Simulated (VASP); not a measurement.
# Tl (Pm-3m) in VASP: a series of runs

Tl is run at these levels: r2SCAN, PBE; tasks: single point.

All numbers are computed with VASP 6.6.1; they aren't measurements. Logs are shortened: lines on timing, memory, paths and dates and some standing lists are left out, and cuts for length are marked.

### 1 The cell of the first run

The structure is cubic, space group Pm-3m (No. 221). Conventional cell: a = 3.251 Å, b = 3.251 Å, c = 3.251 Å, α = 90.00°, β = 90.00°, γ = 90.00°. Within 4.3 Å of Tl (site symmetry m-3m) lie 6 Tl at 3.25 Å.

This isn't the form of Tl at room conditions, which is hcp.

### 2 Single point, r2SCAN

File POSCAR:

```
Tl
1.0
    3.2514303143      0.0000000000      0.0000000000
    0.0000000000      3.2514303143      0.0000000000
    0.0000000000      0.0000000000      3.2514303143
Tl
1
Direct
    0.0000000000      0.0000000000      0.0000000000
```

File INCAR.step1:

```
SYSTEM = Tl
PREC = Accurate
ENCUT = 550
ISMEAR = -1
SIGMA = 0.08
LREAL = .FALSE.
LASPH = .TRUE.
NELM = 120
NBANDS = 12
GGA = PE
ALGO = Normal
EDIFF = 1E-5
LWAVE = .TRUE.
LCHARG = .FALSE.
GGA_COMPAT = .FALSE.
```

File INCAR.step2:

```
SYSTEM = Tl
PREC = Accurate
ENCUT = 550
EDIFF = 1E-6
ISMEAR = -1
SIGMA = 0.08
LREAL = .FALSE.
LASPH = .TRUE.
NELM = 120
ALGO = Normal
ISIF = 2
LWAVE = .FALSE.
LCHARG = .FALSE.
METAGGA = R2SCAN
LMIXTAU = .TRUE.
NBANDS = 12
ISTART = 1
GGA_COMPAT = .FALSE.
```

File KPOINTS:

```
Automatic mesh
0
G
  13 13 13
  0 0 0
```

Potentials or basis: VASP PAW PBE potentials, release 64 (Tl_d).

Run with:

```console
$ cat potpaw_PBE.64/Tl_d/POTCAR > POTCAR
$ cp INCAR.step1 INCAR
$ mpirun -np 1 vasp_std > vasp.out
$ cp INCAR.step2 INCAR
$ mpirun -np 1 vasp_std > vasp.out
```

OUTCAR:

```text
SYSTEM = Tl
   PREC = Accurate
   ENCUT = 550
   EDIFF = 1E-6
   ISMEAR = -1
   LREAL = .FALSE.
   LASPH = .TRUE.
   NELM = 120
   ISIF = 2
   METAGGA = R2SCAN
   ISTART = 1

 ion  position               nearest neighbor table
   1  0.000  0.000  0.000-

  LATTYP: Found a simple cubic cell.
 ALAT       =     3.2514303143

  Lattice vectors:

 A1 = (   3.2514303143,   0.0000000000,   0.0000000000)
 A2 = (   0.0000000000,   3.2514303143,   0.0000000000)
 A3 = (   0.0000000000,   0.0000000000,   3.2514303143)

Analysis of symmetry for initial positions (statically):
=====================================================================
 Subroutine PRICEL returns:
 Original cell was already a primitive cell.

 Routine SETGRP: Setting up the symmetry group for a
 simple cubic supercell.

 Subroutine GETGRP returns: Found 48 space group operations
 (whereof 48 operations were pure point group operations)
 out of a pool of 48 trial point group operations.

The static configuration has the point symmetry O_h .

Analysis of symmetry for dynamics (positions and initial velocities):
=====================================================================
 Subroutine PRICEL returns:
 Original cell was already a primitive cell.

 Routine SETGRP: Setting up the symmetry group for a
 simple cubic supercell.

 Subroutine GETGRP returns: Found 48 space group operations
 (whereof 48 operations were pure point group operations)
 out of a pool of 48 trial point group operations.

The dynamic configuration has the point symmetry O_h .

 Subroutine INISYM returns: Found 48 space group operations
 (whereof 48 operations are pure point group operations),
 and found     1 'primitive' translations

----------------------------------------------------------------------------------------

                                     Primitive cell

  volume of cell :      34.3735

  direct lattice vectors                    reciprocal lattice vectors
     3.251430314  0.000000000  0.000000000     0.307556953  0.000000000  0.000000000
     0.000000000  3.251430314  0.000000000     0.000000000  0.307556953  0.000000000
     0.000000000  0.000000000  3.251430314     0.000000000  0.000000000  0.307556953

  length of vectors
     3.251430314  3.251430314  3.251430314     0.307556953  0.307556953  0.307556953

  position of ions in fractional coordinates (direct lattice)
     0.000000000  0.000000000  0.000000000

  ion indices of the primitive-cell ions
   primitive index   ion index
                 1           1

----------------------------------------------------------------------------------------

 KPOINTS: Automatic mesh

Automatic generation of k-mesh.
 Grid dimensions read from file:
 generate k-points for:   13   13   13

 Generating k-lattice:

  Cartesian coordinates                     Fractional coordinates (reciprocal lattice)
     0.023658227  0.000000000  0.000000000     0.076923077  0.000000000  0.000000000
     0.000000000  0.023658227  0.000000000     0.000000000  0.076923077  0.000000000
     0.000000000  0.000000000  0.023658227     0.000000000  0.000000000  0.076923077

  Length of vectors
     0.023658227  0.023658227  0.023658227

  Shift w.r.t. Gamma in fractional coordinates (k-lattice)
     0.000000000  0.000000000  0.000000000

 Subroutine IBZKPT returns following result:
 ===========================================

 Found     84 irreducible k-points:

 Following reciprocal coordinates:
            Coordinates               Weight
  0.000000  0.000000  0.000000      1.000000
  0.076923  0.000000  0.000000      6.000000
  0.153846  0.000000  0.000000      6.000000
  0.230769  0.000000  0.000000      6.000000
  0.307692  0.000000  0.000000      6.000000
  0.384615  0.000000  0.000000      6.000000
[... 16 lines left out ...]
  0.307692  0.307692  0.000000     12.000000
  0.384615  0.307692  0.000000     24.000000
 [... further k-points ...]
   k-points           NKPTS =     84   k-points in BZ     NKDIM =     84   number of bands    NBANDS=     12
   number of dos      NEDOS =    301   number of ions     NIONS =      1
   total plane-waves  NPLWV =  21952
   dimension x,y,z NGX =    28 NGY =   28 NGZ =   28
   dimension x,y,z NGXF=    56 NGYF=   56 NGZF=   56
   ions per type =               1
   NGX,Y,Z   is equivalent  to a cutoff of  14.32, 14.32, 14.32 a.u.
   NGXF,Y,Z  is equivalent  to a cutoff of  28.63, 28.63, 28.63 a.u.
 SYSTEM =  Tl
   PREC   = accura    normal or accurate (medium, high low for compatibility)
   ISTART =      1    job   : 0-new  1-cont  2-samecut
   ICHARG =      0    charge: 1-file 2-atom 10-const
   ISPIN  =      1    spin polarized calculation?
   LNONCOLLINEAR =      F non collinear calculations
   LSORBIT =      F    spin-orbit coupling
   LASPH  =      T    aspherical Exc in radial PAW
   ENCUT  =  550.0 eV  40.42 Ry    6.36 a.u.   6.22  6.22  6.22*2*pi/ulx,y,z
   NELM   =    120;   NELMIN=  2; NELMDL=  0     # of ELM steps
   EDIFF  = 0.1E-05   stopping-criterion for ELM
   LREAL  =      F    real-space projection
   EDIFFG = 0.1E-04   stopping-criterion for IOM
   NSW    =      0    number of steps for IOM
   IBRION =     -1    ionic relax: 0-MD 1-quasi-New 2-CG
   NFREE  =      0    steps in history (QN), initial steepest desc. (CG)
   ISIF   =      2    stress and relaxation
   ISYM   =      2    0-nonsym 1-usesym 2-fastsym
   POTIM  = 0.5000    time-step for ionic-motion
   TEBEG  =    0.0;   TEEND  =   0.0 temperature during run
   PSTRESS=    0.0 pullay stress
   NELECT =      13.0000    total number of electrons
   NUPDOWN=      -1.0000    fix difference up-down
   EMIN   =  10.00;   EMAX   =-10.00  energy-range for DOS
   EFERMI =   0.00;   METHOD = LEGACY
   ISMEAR =    -1;   SIGMA  =   0.08  broadening in eV -4-tet -1-fermi 0-gaus
   EFERMI_NEDOS =   21; number of points for ismear=-14 and -15
   IALGO  =     38    algorithm
   IMIX   =      4    mixing-type and parameters
     AMIX     =   0.40;   BMIX     =  1.00
     AMIX_MAG =   1.60;   BMIX_MAG =  1.00
  volume/ion in A,a.u.               =      34.37       231.96
  Fermi-wavevector in a.u.,A,eV,Ry     =   1.183899  2.237246 19.070170  1.401618
  Thomas-Fermi vector in A             =   2.320125
   LORBIT       =      0    0 simple, 1 ext, 2 COOP (PROOUT), +10 PAW based schemes
   METAGGA = R2SCAN    functional components
   LHFCALC =     F    Hartree Fock is set to
   AEXX    =    0.0000 exact exchange contribution
   IVDW    =     0    specifies the selected vdW correction
   LEPSILON=     F    determine dielectric tensor
   LRPA    =     F    only Hartree local field effects (RPA)
 non-spin polarized calculation
  energy-cutoff  :      550.00
  volume of cell :       34.37
 maximum number of plane-waves:      1021
 NGX is ok and might be reduce to    28
   NGX = 13   NGY = 13   NGZ = 13

 number of electron      12.9999997 magnetization

 Free energy of the ion-electron system (eV)
  ---------------------------------------------------
  ext. energy  EPLUGINS =         0.00000000
  ---------------------------------------------------
  free energy    TOTEN  =       -53.05088387 eV

  energy without entropy =      -53.03601409  energy(sigma->0) =      -53.04344898

 E-fermi :   4.8989     XC(G=0):  -9.7868

 val. band max:        4.8691983823   @ k =   0.4615   0.4615   0.1538
 cond. band min:       4.9481288466   @ k =   0.4615   0.4615   0.1538
 fundamental gap:      0.0789304643
 Fermi energy:         4.8989257286

 k-point     1 :       0.0000    0.0000    0.0000
  band No.  band energies     occupation
      1      -7.8332      2.00000
      2      -7.8332      2.00000
      3      -6.9303      2.00000
      4      -6.9303      2.00000
      5      -6.9303      2.00000
      6      -4.8439      2.00000
      7      11.5160      0.00000
      8      11.5160      0.00000
      9      11.5160      0.00000
     10      14.4637      0.00000
     11      16.1450      0.00000
     12      16.1450      0.00000

 k-point     2 :       0.0769    0.0000    0.0000
  band No.  band energies     occupation
      1      -7.8299      2.00000
      2      -7.7980      2.00000
      3      -6.9454      2.00000
      4      -6.9454      2.00000
      5      -6.9290      2.00000
      6      -4.7534      2.00000
      7      10.4087      0.00000
      8      11.6262      0.00000
      9      11.6262      0.00000
     10      14.8824      0.00000
     11      16.1773      0.00000
     12      17.0072      0.00000

 k-point     3 :       0.1538    0.0000    0.0000
  band No.  band energies     occupation
      1      -7.8206      2.00000
      2      -7.7037      2.00000
      3      -6.9871      2.00000
      4      -6.9871      2.00000
      5      -6.9255      2.00000
      6      -4.4775      2.00000
      7       8.5008      0.00000
      8      11.9465      0.00000
      9      11.9465      0.00000
     10      15.2165      0.00000
     11      16.2741      0.00000
     12      19.1016      0.00000
[... 286 lines left out ...]
 k-point    23 :       0.3077    0.3077    0.0000
  band No.  band energies     occupation
      1      -7.6146      2.00000
      2      -7.3526      2.00000
      3      -7.0937      2.00000
      4      -7.0888      2.00000
      5      -7.0811      2.00000
      6      -1.9936      2.00000
      7       6.0211      0.00000
      8       6.2975      0.00000
      9      13.6166      0.00000
     10      14.7042      0.00000
     11      17.2545      0.00000
     12      20.5907      0.00000

 k-point    24 :       0.3846    0.3077    0.0000
  band No.  band energies     occupation
      1      -7.5905      2.00000
      2      -7.4200      2.00000
      3      -7.1332      2.00000
      4      -7.0787      2.00000
      5      -6.9699      2.00000
      6      -1.2841      2.00000
      7       4.5895      1.95905
      8       6.7838      0.00000
      9      12.3915      0.00000
     10      15.3831      0.00000
     11      17.7246      0.00000
     12      19.9879      0.00000

 [... further k-points ...]

------------------------ aborting loop because EDIFF is reached ----------------------------------------

  FORCE on cell =-STRESS in cart. coord.  units (eV):
  Direction    XX          YY          ZZ          XY          YZ          ZX
  --------------------------------------------------------------------------------------
  -------------------------------------------------------------------------------------
  Total       -0.3012522     -0.3012522     -0.3012522      0.0000000      0.0000000     -0.0000000
  in kB      -14.0416263    -14.0416263    -14.0416263      0.0000000      0.0000000     -0.0000000
  external PRESSURE =     -14.0416263 kB  Pullay stress =       0.0000000 kB

 VOLUME and BASIS-vectors are now :
 -----------------------------------------------------------------------------
  energy-cutoff  :      550.00
  volume of cell :       34.37
      direct lattice vectors                 reciprocal lattice vectors
     3.251430314  0.000000000  0.000000000     0.307556953  0.000000000  0.000000000
     0.000000000  3.251430314  0.000000000     0.000000000  0.307556953  0.000000000
     0.000000000  0.000000000  3.251430314     0.000000000  0.000000000  0.307556953

 POSITION                                       TOTAL-FORCE (eV/Angst)
 -----------------------------------------------------------------------------------
      0.00000      0.00000      0.00000         0.000000      0.000000      0.000000
 -----------------------------------------------------------------------------------
    total drift:                               -0.000000     -0.000000     -0.000000

  FREE ENERGIE OF THE ION-ELECTRON SYSTEM (eV)
  ---------------------------------------------------
  free  energy   TOTEN  =       -53.0508838750 eV

  energy  without entropy=      -53.0360140947  energy(sigma->0) =      -53.04344898
```

Run time: 2.1 min. Hardware: 1 thread of Intel Xeon 8481C, shared host; peak memory 0.19 GiB.

What came out:

```
Free energy            : -53.0509 eV
Pressure               : -1.4 GPa
Band gap on the k mesh : zero (an odd number of electrons rules out a gap without spin polarisation)
```

Levels at points of the mesh, in eV from the Fermi level:
| k point | band 4 | band 5 | band 6 | band 7 | band 8 | band 9 |
| --- | --- | --- | --- | --- | --- | --- |
| (0.00, 0.00, 0.00) | -11.83 | -11.83 | -9.74 | 6.62 | 6.62 | 6.62 |

Caveat: the PAW data sets were made with another functional, which shifts forces and pressure a little; spin-orbit coupling is left out, which moves the levels of the heavy elements.

### 3 Single point, PBE, non-collinear spin, zero start, spin-orbit coupling

File INCAR:

```
SYSTEM = Tl
PREC = Accurate
ENCUT = 500
EDIFF = 1E-6
ISMEAR = -1
SIGMA = 0.08
LREAL = .FALSE.
LASPH = .TRUE.
NELM = 200
ALGO = Normal
ISIF = 2
LWAVE = .FALSE.
LCHARG = .FALSE.
MAGMOM = 0 0 0
LORBIT = 11
LSORBIT = .TRUE.
GGA_COMPAT = .FALSE.
LORBMOM = .TRUE.
GGA = PE
NBANDS = 24
```

KPOINTS is that of step 2.

POSCAR is that of step 2.

Potentials or basis: VASP PAW PBE potentials, release 64 (Tl_d).

Run with:

```console
$ cat potpaw_PBE.64/Tl_d/POTCAR > POTCAR
$ mpirun -np 1 vasp_ncl > vasp.out
```

Run time: 55 s. Hardware: 1 thread of Intel Xeon (Emerald Rapids), shared host; peak memory 0.25 GiB.

Results (log left out):

| Item | Value |
| --- | --- |
| Free energy | -2.4007 eV |
| Pressure | -0.3 GPa |
| Net moment | 0.00 μB per cell |
| Valence electrons inside the program's atomic spheres | Tl 11.20 |

Moments on the atoms (μB; x, y, z):
```
Tl  0.00 0.00 0.00
```

### 4 Single point, PBE

File INCAR:

```
ALGO = Normal
EDIFF = 1E-6
ENCUT = 500
GGA = PE
GGA_COMPAT = False
ISIF = 2
ISMEAR = -1
LASPH = True
LCHARG = False
LREAL = False
LWAVE = False
NBANDS = 12
NELM = 120
PREC = Accurate
SIGMA = 0.08
```

File KPOINTS:

```
k-points
0
Gamma
  13 13 13
```

POSCAR is that of step 3.

Potentials or basis: VASP PAW PBE potentials, release 64 (Tl_d).

Run with:

```console
$ cat potpaw_PBE.64/Tl_d/POTCAR > POTCAR
$ mpirun -np 1 vasp_std > vasp.out
```

OUTCAR:

```text
EDIFF = 1E-6
   ENCUT = 500
   GGA = PE
   ISIF = 2
   ISMEAR = -1
   LASPH = True
   LREAL = False
   NELM = 120
   PREC = Accurate

 ion  position               nearest neighbor table
   1  0.000  0.000  0.000-

  LATTYP: Found a simple cubic cell.
 ALAT       =     3.2514303143

  Lattice vectors:

 A1 = (   3.2514303143,   0.0000000000,   0.0000000000)
 A2 = (   0.0000000000,   3.2514303143,   0.0000000000)
 A3 = (   0.0000000000,   0.0000000000,   3.2514303143)

Analysis of symmetry for initial positions (statically):
=====================================================================
 Subroutine PRICEL returns:
 Original cell was already a primitive cell.

 Routine SETGRP: Setting up the symmetry group for a
 simple cubic supercell.

 Subroutine GETGRP returns: Found 48 space group operations
 (whereof 48 operations were pure point group operations)
 out of a pool of 48 trial point group operations.

The static configuration has the point symmetry O_h .

Analysis of symmetry for dynamics (positions and initial velocities):
=====================================================================
[... 167 lines left out ...]
      3      -6.3461      2.00000
      4      -6.3461      2.00000
      5      -6.3461      2.00000
      6      -4.3848      2.00000
      7      11.3414      0.00000
      8      11.3414      0.00000
      9      11.3414      0.00000
     10      13.9743      0.00000
     11      15.6909      0.00000
     12      15.6909      0.00000
[... 331 lines left out ...]
 k-point    24 :       0.3846    0.3077    0.0000
  band No.  band energies     occupation
      1      -6.9788      2.00000
      2      -6.8181      2.00000
      3      -6.5401      2.00000
      4      -6.4880      2.00000
      5      -6.3857      2.00000
      6      -0.9552      2.00000
      7       4.6452      1.95651
      8       6.7592      0.00000
      9      12.0709      0.00000
     10      15.0694      0.00000
     11      17.1524      0.00000
     12      19.3090      0.00000

 [... further k-points ...]

------------------------ aborting loop because EDIFF is reached ----------------------------------------

  FORCE on cell =-STRESS in cart. coord.  units (eV):
  Direction    XX          YY          ZZ          XY          YZ          ZX
  --------------------------------------------------------------------------------------
  -------------------------------------------------------------------------------------
  Total       -0.0085439     -0.0085439     -0.0085439     -0.0000000     -0.0000000     -0.0000000
  in kB       -0.3982400     -0.3982400     -0.3982400     -0.0000000     -0.0000000     -0.0000000
  external PRESSURE =      -0.3982400 kB  Pullay stress =       0.0000000 kB

 VOLUME and BASIS-vectors are now :
 -----------------------------------------------------------------------------
  energy-cutoff  :      500.00
  volume of cell :       34.37
      direct lattice vectors                 reciprocal lattice vectors
     3.251430314  0.000000000  0.000000000     0.307556953  0.000000000  0.000000000
     0.000000000  3.251430314  0.000000000     0.000000000  0.307556953  0.000000000
     0.000000000  0.000000000  3.251430314     0.000000000  0.000000000  0.307556953

 POSITION                                       TOTAL-FORCE (eV/Angst)
 -----------------------------------------------------------------------------------
      0.00000      0.00000      0.00000         0.000000      0.000000      0.000000
 -----------------------------------------------------------------------------------
    total drift:                                0.000000     -0.000000      0.000000

  FREE ENERGIE OF THE ION-ELECTRON SYSTEM (eV)
  ---------------------------------------------------
  free  energy   TOTEN  =        -2.0959735185 eV

  energy  without entropy=       -2.0808031356  energy(sigma->0) =       -2.08838833
```

OSZICAR:

```text
N       E                     dE             d eps       ncg     rms          rms(c)
DAV:   1     0.492626562352E+02    0.49263E+02   -0.64406E+03  2120   0.885E+02
DAV:   2    -0.150268584330E+01   -0.50765E+02   -0.49798E+02  2264   0.203E+02
DAV:   3    -0.211040492095E+01   -0.60772E+00   -0.60714E+00  2408   0.203E+01
DAV:   4    -0.211386080047E+01   -0.34559E-02   -0.34556E-02  2248   0.175E+00
DAV:   5    -0.211391296885E+01   -0.52168E-04   -0.52168E-04  2444   0.208E-01    0.167E+00
DAV:   6    -0.209801998758E+01    0.15893E-01   -0.29417E-02  2272   0.155E+00    0.120E+00
DAV:   7    -0.209596751552E+01    0.20525E-02   -0.10185E-02  2284   0.913E-01    0.516E-01
DAV:   8    -0.209596630114E+01    0.12144E-05   -0.54469E-04  2300   0.193E-01    0.272E-02
DAV:   9    -0.209597020631E+01   -0.39052E-05   -0.72427E-06  2300   0.236E-02    0.962E-03
DAV:  10    -0.209597348190E+01   -0.32756E-05   -0.27940E-06  2280   0.128E-02    0.490E-04
DAV:  11    -0.209597351845E+01   -0.36554E-07   -0.47241E-08  1128   0.142E-03
   1 F= -.20959735E+01 E0= -.20883883E+01  d E =-.151704E-01
```

Run time: 10 s. Hardware: 1 thread of Intel Xeon (Emerald Rapids), shared host; peak memory 0.16 GiB.

What came out:

- Free energy: -2.0960 eV
- Pressure: 0.0 GPa
- Band gap on the k mesh: zero (an odd number of electrons rules out a gap without spin polarisation)

Levels at points of the mesh, in eV from the Fermi level:
| k point | band 2 | band 3 | band 4 | band 5 | band 6 | band 7 | band 8 | band 9 | band 10 | band 11 |
| --- | --- | --- | --- | --- | --- | --- | --- | --- | --- | --- |
| (0.00, 0.00, 0.00) | -12.16 | -11.30 | -11.30 | -11.30 | -9.33 | 6.39 | 6.39 | 6.39 | 9.02 | 10.74 |

Caveat: spin-orbit coupling is left out, which moves the levels of the heavy elements.

### 5 Overview

| level | spin | cutoff (eV) | gap on the mesh (eV) | pressure (GPa) |
| --- | --- | --- | --- | --- |
| r2SCAN | off | 550 | none | -1.4 |
| PBE | non-collinear, zero start, SOC | 500 | - | -0.3 |
| PBE | off | 500 | none | 0.0 |

Alike in all rows: task single point; potentials or basis VASP PAW PBE potentials, release 64 (Tl_d); cell as given; k mesh 13 × 13 × 13; smearing fermi-dirac 0.08 eV.

The pressure there spans -1.4 GPa (r2SCAN) to 0.0 GPa (PBE); a positive pressure means that this level wants a larger cell, a negative one a smaller.

Caveats: spin-orbit coupling is left out, which moves the levels of the heavy elements (at least some runs); the PAW data sets were made with another functional, which shifts forces and pressure a little (at least some runs).

Absolute energies hang on the potentials; compare differences alone.

The gap in the log of VASP goes by the Fermi energy; the results here count the filled bands.